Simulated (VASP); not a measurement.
# Ta2Sn3 in VASP: single point with PBE

Aim: the single point of Ta2Sn3 with PBE.

All numbers are computed with VASP 6.6.1; they aren't measurements. Logs are shortened: lines on timing, memory, paths and dates and some standing lists are left out, and cuts for length are marked.

### 1 The cell of the first run

The typed cell holds 10 atoms: a = 7.461 Å, b = 7.461 Å, c = 7.461 Å, α = 60.00°, β = 60.00°, γ = 60.00°.

The cell was generated, and may not be a known phase.

### 2 Single point, PBE

Input file INCAR:

```
SYSTEM = Ta2Sn3
  PREC = Accurate
  ENCUT = 500
  EDIFF = 1E-6
  ISMEAR = 0
  SIGMA = 0.2
  LREAL = .False.
  LASPH = .True.
  NELM = 120
  ALGO = Normal
  ISIF = 2
  LWAVE = .False.
  LCHARG = .True.
  GGA = PE
  LELF = .True.
  LVHAR = .True.
  NBANDS = 75
  GGA_COMPAT = .False.
```

Input file KPOINTS:

```
regular mesh
0
Gamma
  3 3 3
  0 0 0
```

Input file POSCAR:

```
Ta2Sn3
1.0
    0.0000000000      5.2760624375      5.2760624375
    5.2760624375      0.0000000000      5.2760624375
    5.2760624375      5.2760624375      0.0000000000
Ta Sn
4 6
Direct
    0.7500000000      0.7500000000      0.7500000000
    0.2500000000      0.2500000000      0.2500000000
    0.0000000000      0.0000000000      0.0000000000
    0.5000000000      0.5000000000      0.5000000000
    0.7499892212      0.2500107788      0.2500107788
    0.2500107788      0.7499892212      0.7499892212
    0.2500107788      0.7499892212      0.2500107788
    0.7499892212      0.2500107788      0.7499892212
    0.2500107788      0.2500107788      0.7499892212
    0.7499892212      0.7499892212      0.2500107788
```

Potentials or basis: VASP PAW PBE potentials, release 64 (Ta_pv, Sn_d).

On the command line:

```
cat potpaw_PBE.64/Ta_pv/POTCAR potpaw_PBE.64/Sn_d/POTCAR > POTCAR
mpirun -np 1 vasp_std > vasp.out
```

OUTCAR:

```text
SYSTEM = Ta2Sn3
   PREC = Accurate
   ENCUT = 500
   EDIFF = 1E-6
   ISMEAR = 0
   LREAL = .False.
   LASPH = .True.
   NELM = 120
   ISIF = 2
   GGA = PE

 ion  position               nearest neighbor table
   1  0.750  0.750  0.750-
   2  0.250  0.250  0.250-
   3  0.000  0.000  0.000-   5 2.64   6 2.64   7 2.64   8 2.64   9 2.64  10 2.64
   4  0.500  0.500  0.500-   5 2.64   6 2.64   7 2.64   8 2.64   9 2.64  10 2.64
   5  0.750  0.250  0.250-   4 2.64   3 2.64   7 3.73   8 3.73   9 3.73  10 3.73   9 3.73   7 3.73
                             8 3.73  10 3.73
   6  0.250  0.750  0.750-   4 2.64   3 2.64   7 3.73   8 3.73   9 3.73  10 3.73   9 3.73   7 3.73
                             8 3.73  10 3.73
   7  0.250  0.750  0.250-   4 2.64   3 2.64   5 3.73   6 3.73   9 3.73  10 3.73   9 3.73   6 3.73
                             5 3.73  10 3.73
   8  0.750  0.250  0.750-   4 2.64   3 2.64   5 3.73   6 3.73   9 3.73  10 3.73   9 3.73   6 3.73
                             5 3.73  10 3.73
   9  0.250  0.250  0.750-   4 2.64   3 2.64   5 3.73   6 3.73   7 3.73   8 3.73   7 3.73   6 3.73
                             5 3.73   8 3.73
  10  0.750  0.750  0.250-   4 2.64   3 2.64   5 3.73   6 3.73   7 3.73   8 3.73   5 3.73   8 3.73
                             7 3.73   6 3.73

  LATTYP: Found a face centered cubic cell.
 ALAT       =    10.5521248750

  Lattice vectors:

 A1 = (   0.0000000000,   5.2760624375,   5.2760624375)
 A2 = (   5.2760624375,   0.0000000000,   5.2760624375)
 A3 = (   5.2760624375,   5.2760624375,   0.0000000000)

Analysis of symmetry for initial positions (statically):
=====================================================================
 Subroutine PRICEL returns:
 Original cell was already a primitive cell.

 Routine SETGRP: Setting up the symmetry group for a
 face centered cubic supercell.

 Subroutine GETGRP returns: Found 48 space group operations
 (whereof 48 operations were pure point group operations)
 out of a pool of 48 trial point group operations.

The static configuration has the point symmetry O_h .

Analysis of symmetry for dynamics (positions and initial velocities):
=====================================================================
 Subroutine PRICEL returns:
 Original cell was already a primitive cell.

 Routine SETGRP: Setting up the symmetry group for a
 face centered cubic supercell.

 Subroutine GETGRP returns: Found 48 space group operations
 (whereof 48 operations were pure point group operations)
 out of a pool of 48 trial point group operations.
[... 105 lines left out ...]
   TEBEG  =    0.0;   TEEND  =   0.0 temperature during run
   PSTRESS=    0.0 pullay stress
   NELECT =     128.0000    total number of electrons
   NUPDOWN=      -1.0000    fix difference up-down
   EMIN   =  10.00;   EMAX   =-10.00  energy-range for DOS
   EFERMI =   0.00;   METHOD = LEGACY
   ISMEAR =     0;   SIGMA  =   0.20  broadening in eV -4-tet -1-fermi 0-gaus
   EFERMI_NEDOS =   21; number of points for ismear=-14 and -15
   IALGO  =     38    algorithm
   IMIX   =      4    mixing-type and parameters
     AMIX     =   0.40;   BMIX     =  1.00
     AMIX_MAG =   1.60;   BMIX_MAG =  1.00
  volume/ion in A,a.u.               =      29.37       198.22
  Fermi-wavevector in a.u.,A,eV,Ry     =   1.241152  2.345437 20.959200  1.540458
  Thomas-Fermi vector in A             =   2.375562
   LORBIT       =      0    0 simple, 1 ext, 2 COOP (PROOUT), +10 PAW based schemes
   GGA     = PE    functional components
   LHFCALC =     F    Hartree Fock is set to
   AEXX    =    0.0000 exact exchange contribution
   IVDW    =     0    specifies the selected vdW correction
   LEPSILON=     F    determine dielectric tensor
   LRPA    =     F    only Hartree local field effects (RPA)
 non-spin polarized calculation
 Gauss-broadening in eV      SIGMA  =   0.20
  energy-cutoff  :      500.00
  volume of cell :      293.74
 maximum number of plane-waves:      7479
 NGX is ok and might be reduce to    54

 number of electron     128.0000055 magnetization

 Free energy of the ion-electron system (eV)
  ---------------------------------------------------
  ext. energy  EPLUGINS =         0.00000000
  ---------------------------------------------------
  free energy    TOTEN  =       -56.32179329 eV

  energy without entropy =      -56.03762886  energy(sigma->0) =      -56.17971107

 E-fermi :   5.2680     XC(G=0):  -9.9388

 val. band max:        5.1326431167   @ k =  -0.3333   0.3333   0.0000
 cond. band min:       5.3594321429   @ k =   0.3333   0.0000   0.0000
 fundamental gap:      0.2267890262
 Fermi energy:         5.2679672792

 k-point     1 :       0.0000    0.0000    0.0000
  band No.  band energies     occupation
      1     -30.6343      2.00000
      2     -30.6343      2.00000
      3     -30.6343      2.00000
      4     -30.6340      2.00000
      5     -30.6340      2.00000
      6     -30.6340      2.00000
[... 301 lines left out ...]
     74       6.9985      0.00000
     75       7.2173      0.00000

------------------------ aborting loop because EDIFF is reached ----------------------------------------

  FORCE on cell =-STRESS in cart. coord.  units (eV):
  Direction    XX          YY          ZZ          XY          YZ          ZX
  --------------------------------------------------------------------------------------
  -------------------------------------------------------------------------------------
  Total       -0.0289406     -0.0289406     -0.0289406     -0.0000000     -0.0000000     -0.0000000
  in kB       -0.1578548     -0.1578548     -0.1578548     -0.0000000     -0.0000000     -0.0000000
  external PRESSURE =      -0.1578548 kB  Pullay stress =       0.0000000 kB

 VOLUME and BASIS-vectors are now :
 -----------------------------------------------------------------------------
  energy-cutoff  :      500.00
  volume of cell :      293.74
      direct lattice vectors                 reciprocal lattice vectors
     0.000000000  5.276062438  5.276062438    -0.094767643  0.094767643  0.094767643
     5.276062438  0.000000000  5.276062438     0.094767643 -0.094767643  0.094767643
     5.276062438  5.276062438  0.000000000     0.094767643  0.094767643 -0.094767643

 POSITION                                       TOTAL-FORCE (eV/Angst)
 -----------------------------------------------------------------------------------
      7.91409      7.91409      7.91409        -0.000000     -0.000000     -0.000000
      2.63803      2.63803      2.63803        -0.000000      0.000000     -0.000000
      0.00000      0.00000      0.00000        -0.000000      0.000000     -0.000000
      5.27606      5.27606      5.27606        -0.000000     -0.000000     -0.000000
      2.63814      5.27606      5.27606        -0.002515      0.000000     -0.000000
      7.91398      5.27606      5.27606         0.002515      0.000000     -0.000000
      5.27606      2.63814      5.27606        -0.000000     -0.002515     -0.000000
      5.27606      7.91398      5.27606        -0.000000      0.002515     -0.000000
      5.27606      5.27606      2.63814        -0.000000      0.000000     -0.002515
      5.27606      5.27606      7.91398        -0.000000      0.000000      0.002515
 -----------------------------------------------------------------------------------
    total drift:                               -0.000000     -0.000000      0.000000

  FREE ENERGIE OF THE ION-ELECTRON SYSTEM (eV)
  ---------------------------------------------------
  free  energy   TOTEN  =       -56.3217932899 eV

  energy  without entropy=      -56.0376288555  energy(sigma->0) =      -56.17971107
```

OSZICAR:

```text
N       E                     dE             d eps       ncg     rms          rms(c)
DAV:   1     0.159682071692E+04    0.15968E+04   -0.62000E+04   656   0.227E+03
DAV:   2     0.189036493797E+03   -0.14078E+04   -0.13811E+04   600   0.699E+02
DAV:   3    -0.452559745411E+02   -0.23429E+03   -0.22205E+03   660   0.228E+02
[... 11 lines left out ...]
DAV:  15    -0.563218137975E+02    0.34881E-04   -0.26472E-04   749   0.630E-02    0.462E-02
DAV:  16    -0.563218005389E+02    0.13259E-04   -0.50504E-05   714   0.332E-02    0.201E-02
DAV:  17    -0.563217954069E+02    0.51320E-05   -0.35886E-05   618   0.138E-02    0.957E-03
DAV:  18    -0.563217934245E+02    0.19824E-05   -0.53621E-06   592   0.912E-03    0.321E-03
DAV:  19    -0.563217932899E+02    0.13450E-06   -0.10744E-06   366   0.316E-03
   1 F= -.56321793E+02 E0= -.56179711E+02  d E =-.284164E+00
```

It took 4 min on 1 thread of Intel Xeon (Emerald Rapids), shared host; peak memory 0.41 GiB.

What came out:

```
Free energy            : -56.3218 eV
Pressure               : 0.0 GPa
Band gap on the k mesh : zero (bands 64 and 65 overlap by 0.05 eV)
```

Caveat: spin-orbit coupling is left out, which moves the levels of the heavy elements.

The gap in the log of VASP goes by the Fermi energy; the results here count the filled bands.